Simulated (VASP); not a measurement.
# HfB5C2 (R3m) in VASP: single point with PBE

Aim: the single point of HfB5C2 with PBE.

All numbers are computed with VASP 6.6.1; they aren't measurements. Logs are shortened: lines on timing, memory, paths and dates and some standing lists are left out, and cuts for length are marked.

## (1) The cell of the first run

The structure is trigonal, space group R3m (No. 160). The conventional cell has a = 4.390 Å, b = 4.390 Å, c = 14.093 Å, α = 90.00°, β = 90.00°, γ = 120.00°. Within 3.5 Å of Hf (site symmetry 3m) lie 7 C at 2.47 to 3.38 Å and 15 B at 2.55 to 3.45 Å. Within 2.1 Å of B (site symmetry m) lie 1 C at 1.58 Å and 4 B at 1.70 to 1.75 Å. B (site symmetry 3m) has 3 B at 1.71 Å within 2.3 Å. B (site symmetry 3m) has 1 C at 1.45 Å and 3 B at 1.70 Å within 1.9 Å. C (site symmetry 3m) has 1 B at 1.45 Å and 1 C at 1.45 Å within 1.9 Å. Within 1.9 Å of C (site symmetry 3m) lie 1 C at 1.45 Å and 3 B at 1.58 Å.

The cell was generated, and may not be a known phase.

## (2) Single point, PBE

INCAR reads:

```
PREC = Accurate ; ENCUT = 600
EDIFF = 1E-6 ; ISMEAR = 0
SIGMA = 0.2 ; LREAL = F
LASPH = T ; NELM = 120
ALGO = Normal ; ISIF = 2
LWAVE = F ; LCHARG = F
GGA = PE ; NBANDS = 26
GGA_COMPAT = F
```

KPOINTS reads:

```
Automatic mesh
0
Gamma
  4 4 4
```

POSCAR reads:

```
HfB5C2
1.0
    2.1949610678      1.2672613634      4.6975155871
   -2.1949610678      1.2672613634      4.6975155871
    0.0000000000     -2.5345227267      4.6975155871
Hf B C
1 5 2
Direct
    0.2681058723      0.2681058723      0.2681058723
    0.9227975712      0.5237642628      0.9227975712
    0.9227975712      0.9227975712      0.5237642628
    0.5237642628      0.9227975712      0.9227975712
    0.6916687373      0.6916687373      0.6916687373
    0.8871377440      0.8871377440      0.8871377440
    0.9898519621      0.9898519621      0.9898519621
    0.0929184190      0.0929184190      0.0929184190
```

Potentials or basis: VASP PAW PBE potentials, release 64 (Hf_pv, B, C).

The run is started by

```
cat potpaw_PBE.64/Hf_pv/POTCAR potpaw_PBE.64/B/POTCAR potpaw_PBE.64/C/POTCAR > POTCAR
mpirun -np 1 vasp_std > vasp.out
```

OUTCAR:

```text
PREC = Accurate
   ENCUT = 600
   EDIFF = 1E-6
   ISMEAR = 0
   LREAL = F
   LASPH = T
   NELM = 120
   ISIF = 2
   GGA = PE

 ion  position               nearest neighbor table
   1  0.268  0.268  0.268-   8 2.47   4 2.55   2 2.55   3 2.55   6 2.62   6 2.62   6 2.62   7 2.65
                             7 2.65   7 2.65   5 2.84   5 2.84   5 2.84
   2  0.923  0.524  0.923-   8 1.58   6 1.70   5 1.71   4 1.75   3 1.75   1 2.55
   3  0.923  0.923  0.524-   8 1.58   6 1.70   5 1.71   4 1.75   2 1.75   1 2.55
   4  0.524  0.923  0.923-   8 1.58   6 1.70   5 1.71   2 1.75   3 1.75   1 2.55
   5  0.692  0.692  0.692-   2 1.71   4 1.71   3 1.71   1 2.84   1 2.84   1 2.84
   6  0.887  0.887  0.887-   7 1.45   3 1.70   4 1.70   2 1.70   1 2.62   1 2.62   1 2.62
   7  0.990  0.990  0.990-   6 1.45   8 1.45   1 2.65   1 2.65   1 2.65
   8  0.093  0.093  0.093-   7 1.45   4 1.58   2 1.58   3 1.58   1 2.47

  LATTYP: Found a trigonal (rhomboedric) cell.
 ALAT       =     5.3376453744
 COS(alpha) =     0.6617917434

  Lattice vectors:

 A1 = (   2.1949610678,   1.2672613634,   4.6975155871)
 A2 = (  -2.1949610678,   1.2672613634,   4.6975155871)
 A3 = (   0.0000000000,  -2.5345227267,   4.6975155871)

Analysis of symmetry for initial positions (statically):
=====================================================================
 Subroutine PRICEL returns:
 Original cell was already a primitive cell.

 Routine SETGRP: Setting up the symmetry group for a
 trigonal (rhombohedral) supercell.

 Subroutine GETGRP returns: Found  6 space group operations
 (whereof  6 operations were pure point group operations)
 out of a pool of 12 trial point group operations.

The static configuration has the point symmetry C_3v.

Analysis of symmetry for dynamics (positions and initial velocities):
=====================================================================
 Subroutine PRICEL returns:
 Original cell was already a primitive cell.

 Routine SETGRP: Setting up the symmetry group for a
 trigonal (rhombohedral) supercell.

 Subroutine GETGRP returns: Found  6 space group operations
 (whereof  6 operations were pure point group operations)
 out of a pool of 12 trial point group operations.

The dynamic configuration has the point symmetry C_3v.

 Subroutine INISYM returns: Found  6 space group operations
 (whereof  6 operations are pure point group operations),
 and found     1 'primitive' translations

----------------------------------------------------------------------------------------

                                     Primitive cell

  volume of cell :      78.3994

  direct lattice vectors                    reciprocal lattice vectors
     2.194961068  1.267261363  4.697515587     0.227794473  0.131517200  0.070959495
    -2.194961068  1.267261363  4.697515587    -0.227794473  0.131517200  0.070959495
     0.000000000 -2.534522727  4.697515587     0.000000000 -0.263034401  0.070959495

  length of vectors
     5.337645374  5.337645374  5.337645374     0.272437784  0.272437784  0.272437784

  position of ions in fractional coordinates (direct lattice)
     0.268105872  0.268105872  0.268105872
     0.922797571  0.523764263  0.922797571
     0.922797571  0.922797571  0.523764263
     0.523764263  0.922797571  0.922797571
     0.691668737  0.691668737  0.691668737
     0.887137744  0.887137744  0.887137744
     0.989851962  0.989851962  0.989851962
     0.092918419  0.092918419  0.092918419

  ion indices of the primitive-cell ions
   primitive index   ion index
                 1           1
                 2           2
                 3           3
                 4           4
                 5           5
                 6           6
                 7           7
                 8           8

----------------------------------------------------------------------------------------

 KPOINTS: Automatic mesh

Automatic generation of k-mesh.
 Grid dimensions read from file:
 generate k-points for:    4    4    4

 Generating k-lattice:

  Cartesian coordinates                     Fractional coordinates (reciprocal lattice)
     0.056948618  0.032879300  0.017739874     0.250000000  0.000000000  0.000000000
    -0.056948618  0.032879300  0.017739874     0.000000000  0.250000000  0.000000000
     0.000000000 -0.065758600  0.017739874     0.000000000  0.000000000  0.250000000

  Length of vectors
     0.068109446  0.068109446  0.068109446

  Shift w.r.t. Gamma in fractional coordinates (k-lattice)
     0.000000000  0.000000000  0.000000000

 Subroutine IBZKPT returns following result:
 ===========================================

 Found     13 irreducible k-points:

 Following reciprocal coordinates:
            Coordinates               Weight
  0.000000  0.000000  0.000000      1.000000
  0.250000 -0.000000  0.000000      6.000000
  0.500000 -0.000000  0.000000      3.000000
  0.250000  0.250000  0.000000      6.000000
  0.500000  0.250000  0.000000     12.000000
 -0.250000  0.250000  0.000000      6.000000
  0.500000  0.500000  0.000000      3.000000
  0.250000  0.250000  0.250000      2.000000
  0.500000  0.250000  0.250000      6.000000
 -0.250000  0.250000  0.250000      6.000000
  0.500000  0.500000  0.250000      6.000000
 -0.250000  0.500000  0.250000      6.000000
  0.500000  0.500000  0.500000      1.000000
   k-points           NKPTS =     13   k-points in BZ     NKDIM =     13   number of bands    NBANDS=     26
   number of dos      NEDOS =    301   number of ions     NIONS =      8
   total plane-waves  NPLWV = 110592
   dimension x,y,z NGX =    48 NGY =   48 NGZ =   48
   dimension x,y,z NGXF=    96 NGYF=   96 NGZF=   96
   ions per type =               1   5   2
   NGX,Y,Z   is equivalent  to a cutoff of  14.95, 14.95, 14.95 a.u.
   NGXF,Y,Z  is equivalent  to a cutoff of  29.90, 29.90, 29.90 a.u.
 SYSTEM =  unknown system
   PREC   = accura    normal or accurate (medium, high low for compatibility)
   ISTART =      0    job   : 0-new  1-cont  2-samecut
   ICHARG =      2    charge: 1-file 2-atom 10-const
   ISPIN  =      1    spin polarized calculation?
   LNONCOLLINEAR =      F non collinear calculations
   LSORBIT =      F    spin-orbit coupling
   LASPH  =      T    aspherical Exc in radial PAW
   ENCUT  =  600.0 eV  44.10 Ry    6.64 a.u.  10.66 10.66 10.66*2*pi/ulx,y,z
   NELM   =    120;   NELMIN=  2; NELMDL= -5     # of ELM steps
   EDIFF  = 0.1E-05   stopping-criterion for ELM
   LREAL  =      F    real-space projection
   EDIFFG = 0.1E-04   stopping-criterion for IOM
   NSW    =      0    number of steps for IOM
   IBRION =     -1    ionic relax: 0-MD 1-quasi-New 2-CG
   NFREE  =      0    steps in history (QN), initial steepest desc. (CG)
   ISIF   =      2    stress and relaxation
   ISYM   =      2    0-nonsym 1-usesym 2-fastsym
   POTIM  = 0.5000    time-step for ionic-motion
   TEBEG  =    0.0;   TEEND  =   0.0 temperature during run
   PSTRESS=    0.0 pullay stress
   NELECT =      33.0000    total number of electrons
   NUPDOWN=      -1.0000    fix difference up-down
   EMIN   =  10.00;   EMAX   =-10.00  energy-range for DOS
   EFERMI =   0.00;   METHOD = LEGACY
   ISMEAR =     0;   SIGMA  =   0.20  broadening in eV -4-tet -1-fermi 0-gaus
   EFERMI_NEDOS =   21; number of points for ismear=-14 and -15
   IALGO  =     38    algorithm
   IMIX   =      4    mixing-type and parameters
     AMIX     =   0.40;   BMIX     =  1.00
     AMIX_MAG =   1.60;   BMIX_MAG =  1.00
  volume/ion in A,a.u.               =       9.80        66.13
  Fermi-wavevector in a.u.,A,eV,Ry     =   1.226899  2.318502 20.480578  1.505280
  Thomas-Fermi vector in A             =   2.361882
   LORBIT       =      0    0 simple, 1 ext, 2 COOP (PROOUT), +10 PAW based schemes
   GGA     = PE    functional components
   LHFCALC =     F    Hartree Fock is set to
   AEXX    =    0.0000 exact exchange contribution
   IVDW    =     0    specifies the selected vdW correction
   LEPSILON=     F    determine dielectric tensor
   LRPA    =     F    only Hartree local field effects (RPA)
 non-spin polarized calculation
 Gauss-broadening in eV      SIGMA  =   0.20
  energy-cutoff  :      600.00
  volume of cell :       78.40
 maximum number of plane-waves:      2641
 NGX is ok and might be reduce to    48

 number of electron      33.0000001 magnetization

 Free energy of the ion-electron system (eV)
  ---------------------------------------------------
  ext. energy  EPLUGINS =         0.00000000
  ---------------------------------------------------
  free energy    TOTEN  =       -58.02333467 eV

  energy without entropy =      -58.00245384  energy(sigma->0) =      -58.01289426

 E-fermi :   5.5914     XC(G=0): -11.0724

 val. band max:        5.4676590365   @ k =  -0.2500   0.2500   0.0000
 cond. band min:       5.6000615930   @ k =   0.0000   0.0000   0.0000
 fundamental gap:      0.1324025565
 Fermi energy:         5.5914312380

 k-point     1 :       0.0000    0.0000    0.0000
  band No.  band energies     occupation
      1     -26.4920      2.00000
      2     -26.2393      2.00000
      3     -26.2393      2.00000
      4     -11.1750      2.00000
      5      -7.7383      2.00000
      6      -5.9628      2.00000
[... 18 lines left out ...]
     25      10.7034      0.00000
     26      12.3869      0.00000

 k-point     2 :       0.2500   -0.0000    0.0000
  band No.  band energies     occupation
      1     -26.4911      2.00000
      2     -26.2518      2.00000
      3     -26.2423      2.00000
      4     -10.8759      2.00000
      5      -8.1267      2.00000
      6      -5.9313      2.00000
[... 18 lines left out ...]
     25      11.1790      0.00000
     26      12.0209      0.00000

 k-point     3 :       0.5000   -0.0000    0.0000
  band No.  band energies     occupation
      1     -26.4903      2.00000
      2     -26.2643      2.00000
      3     -26.2452      2.00000
      4     -10.4730      2.00000
      5      -8.6000      2.00000
      6      -5.9251      2.00000
[... 18 lines left out ...]
     25      10.6521      0.00000
     26      12.7676      0.00000

 k-point     4 :       0.2500    0.2500    0.0000
  band No.  band energies     occupation
      1     -26.4918      2.00000
      2     -26.2517      2.00000
      3     -26.2425      2.00000
      4     -10.8182      2.00000
      5      -8.2441      2.00000
      6      -6.0054      2.00000
[... 18 lines left out ...]
     25      11.2598      0.00000
     26      12.3346      0.00000

 k-point     5 :       0.5000    0.2500    0.0000
  band No.  band energies     occupation
      1     -26.4909      2.00000
      2     -26.2599      2.00000
      3     -26.2497      2.00000
      4     -10.4097      2.00000
      5      -8.6889      2.00000
      6      -6.0389      2.00000
[... 18 lines left out ...]
     25      11.6822      0.00000
     26      12.3715      0.00000

 k-point     6 :      -0.2500    0.2500    0.0000
  band No.  band energies     occupation
      1     -26.4903      2.00000
      2     -26.2600      2.00000
      3     -26.2495      2.00000
      4     -10.4900      2.00000
      5      -8.5772      2.00000
      6      -5.9449      2.00000
[... 108 lines left out ...]
 k-point    10 :      -0.2500    0.2500    0.2500
  band No.  band energies     occupation
      1     -26.4909      2.00000
      2     -26.2641      2.00000
      3     -26.2455      2.00000
      4     -10.4037      2.00000
      5      -8.7019      2.00000
      6      -6.0910      2.00000
[... 18 lines left out ...]
     25      10.4382      0.00000
     26      12.9299      0.00000

 k-point    11 :       0.5000    0.5000    0.2500
  band No.  band energies     occupation
      1     -26.4938      2.00000
      2     -26.2518      2.00000
      3     -26.2427      2.00000
      4     -10.5994      2.00000
      5      -8.5872      2.00000
      6      -6.2603      2.00000
[... 18 lines left out ...]
     25      11.3455      0.00000
     26      11.9843      0.00000

 k-point    12 :      -0.2500    0.5000    0.2500
  band No.  band energies     occupation
      1     -26.4916      2.00000
      2     -26.2598      2.00000
      3     -26.2498      2.00000
      4     -10.3212      2.00000
      5      -8.7973      2.00000
      6      -6.1849      2.00000
[... 18 lines left out ...]
     25      11.2127      0.00000
     26      11.7840      0.00000

 k-point    13 :       0.5000    0.5000    0.5000
  band No.  band energies     occupation
      1     -26.4961      2.00000
      2     -26.2396      2.00000
      3     -26.2396      2.00000
      4     -10.7917      2.00000
      5      -8.5469      2.00000
      6      -6.1626      2.00000
[... 18 lines left out ...]
     25      12.4255      0.00000
     26      12.4255      0.00000

------------------------ aborting loop because EDIFF is reached ----------------------------------------

  FORCE on cell =-STRESS in cart. coord.  units (eV):
  Direction    XX          YY          ZZ          XY          YZ          ZX
  --------------------------------------------------------------------------------------
  -------------------------------------------------------------------------------------
  Total       -0.3205509     -0.3205509      0.1128091      0.0000000      0.0000000      0.0000000
  in kB       -6.5508107     -6.5508107      2.3053785      0.0000000      0.0000000      0.0000000
  external PRESSURE =      -3.5987476 kB  Pullay stress =       0.0000000 kB

 VOLUME and BASIS-vectors are now :
 -----------------------------------------------------------------------------
  energy-cutoff  :      600.00
  volume of cell :       78.40
      direct lattice vectors                 reciprocal lattice vectors
     2.194961068  1.267261363  4.697515587     0.227794473  0.131517200  0.070959495
    -2.194961068  1.267261363  4.697515587    -0.227794473  0.131517200  0.070959495
     0.000000000 -2.534522727  4.697515587     0.000000000 -0.263034401  0.070959495

 POSITION                                       TOTAL-FORCE (eV/Angst)
 -----------------------------------------------------------------------------------
      0.00000      0.00000      3.77829         0.000000     -0.000000     -0.062263
      0.87586     -0.50568     11.13010         0.005056     -0.002919      0.007327
      0.00000      1.01136     11.13010         0.000000      0.005839      0.007327
     -0.87586     -0.50568     11.13010        -0.005056     -0.002919      0.007327
      0.00000      0.00000      9.74737         0.000000     -0.000000     -0.038254
      0.00000      0.00000     12.50203         0.000000      0.000000      0.030045
      0.00000      0.00000     13.94954         0.000000     -0.000000     -0.032560
      0.00000      0.00000      1.30946         0.000000      0.000000      0.081049
 -----------------------------------------------------------------------------------
    total drift:                               -0.000000     -0.000000     -0.000160

  FREE ENERGIE OF THE ION-ELECTRON SYSTEM (eV)
  ---------------------------------------------------
  free  energy   TOTEN  =       -58.0233346745 eV

  energy  without entropy=      -58.0024538438  energy(sigma->0) =      -58.01289426
```

It took 76 s on 1 thread of Intel Xeon 8481C, shared host; peak memory 0.34 GiB.

Results:

```
Free energy            : -58.0233 eV
Pressure               : -0.4 GPa
Largest force          : 0.081 eV/Å
Band gap on the k mesh : zero (an odd number of electrons rules out a gap without spin polarisation)
```

Forces on the atoms (eV/Å):
```
Hf   0.000  0.000 -0.062
B    0.005 -0.003  0.007
B    0.000  0.006  0.007
B   -0.005 -0.003  0.007
B    0.000  0.000 -0.038
B    0.000  0.000  0.030
C    0.000  0.000 -0.033
C    0.000  0.000  0.081
```

Caveat: the k points lie up to 0.43 Å⁻¹ apart, too coarse for converged energies and pressures of a metal; spin-orbit coupling is left out, which moves the levels of the heavy elements; an odd number of electrons without spin polarisation forces a metal; a magnetic or distorted state may lie lower.

The gap in the log of VASP goes by the Fermi energy; the results here count the filled bands.